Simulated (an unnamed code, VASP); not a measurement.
**One calculation of In2GaN3, two programs**

POSCAR

```
In2GaN3
1.0
   -1.7177848209      1.7177848209      7.3749379137
    1.7177848209     -1.7177848209      7.3749379137
    1.7177848209      1.7177848209     -7.3749379137
Ga N In
1 3 2
Direct
    0.0000000000      0.0000000000      0.0000000000
    0.4296274191      0.9296274191      0.5000000000
    0.7500000000      0.2500000000      0.5000000000
    0.0703725809      0.5703725809      0.5000000000
    0.3395418763      0.3395418763      0.0000000000
    0.6604581237      0.6604581237      0.0000000000
```

File INCAR.step1:

```
PREC     = Accurate       # precision mode
ENCUT    = 520            # plane-wave cutoff, eV
ISMEAR   = -1             # smearing method
SIGMA    = 0.02           # smearing width, eV
LREAL    = F              # projectors in reciprocal space
LASPH    = T              # aspherical terms in the spheres
NELM     = 80             # most SCF steps
NBANDS   = 36             # bands
GGA      = PE             # functional
ALGO     = Normal         # electronic algorithm
EDIFF    = 1E-4           # SCF threshold, eV
LWAVE    = T              # write WAVECAR
LCHARG   = F              # write CHGCAR
```

File INCAR.step2:

```
PREC     = Accurate       # precision mode
ENCUT    = 520            # plane-wave cutoff, eV
EDIFF    = 1E-6           # SCF threshold, eV
ISMEAR   = -1             # smearing method
SIGMA    = 0.02           # smearing width, eV
LREAL    = F              # projectors in reciprocal space
LASPH    = T              # aspherical terms in the spheres
NELM     = 80             # most SCF steps
ALGO     = Normal         # electronic algorithm
ISIF     = 2              # what is computed and relaxed
LWAVE    = F              # write WAVECAR
LCHARG   = F              # write CHGCAR
METAGGA  = R2SCAN         # meta-GGA
LMIXTAU  = T            
NBANDS   = 36             # bands
ISTART   = 1
```

The input KPOINTS:

```
Automatic mesh
0
Gamma
  8 8 8
```

Input for the unnamed code:

```yaml
crystal:
  lattice:
    - [-1.7177848209, 1.7177848209, 7.3749379137]
    - [1.7177848209, -1.7177848209, 7.3749379137]
    - [1.7177848209, 1.7177848209, -7.3749379137]
  atoms:
    - { symbol: Ga, position: [0.0, 0.0, 0.0] }
    - { symbol: "N", position: [0.4296274191, 0.9296274191, 0.5] }
    - { symbol: In, position: [0.3395418763, 0.3395418763, 0.0] }
    - { symbol: "N", position: [0.75, 0.25, 0.5] }
    - { symbol: In, position: [0.6604581237, 0.6604581237, 0.0] }
    - { symbol: "N", position: [0.0703725809, 0.5703725809, 0.5] }
kpoints:
  mp_grid: { grid: [8, 8, 8] }
hamiltonian:
  xc: r2scan
scf:
  occupations: { method: fermi_dirac, width: 0.02 }
  n_extra_bands: 5
output:
  forces: true
  stress: true
  eigenvalues: true
```

Alike in both runs: task single point; functional r2SCAN; k mesh 8 × 8 × 8; occupations fermi-dirac, width 0.02 eV; no spin polarisation.

|  | VASP | unnamed code |
| --- | --- | --- |
| version | VASP 6.6.1 | unnamed code |
| potentials or method | VASP PAW PBE potentials, release 64 (Ga_d, N, In_d) | plane waves, PAW |
| plane-wave cutoff (eV) | 520 | 500 |
| valence electrons in the cell | 54 | 54 |

|  | VASP | unnamed code | unnamed code less VASP |
| --- | --- | --- | --- |
| pressure (GPa) | -3.8 | -4.3 | -0.53 |
| rms of the force components (eV/Å) | 0.021 | 0.016 | -0.0056 |

VASP's potentials were made for PBE, not for r2SCAN.

Cost of the runs:

- unnamed code: 17 s of wall time on 2 threads of an Arm Neoverse V2, started by `dft run input.yaml --threads 2 --pin off --max-ram 3686MiB --backend cpu --events-out ev --progress --plain --runs-dir out`.

Each time is that of a single run on a shared host, so it is rough. A run may also have computed things that aren't shown. The unnamed code was a development build.
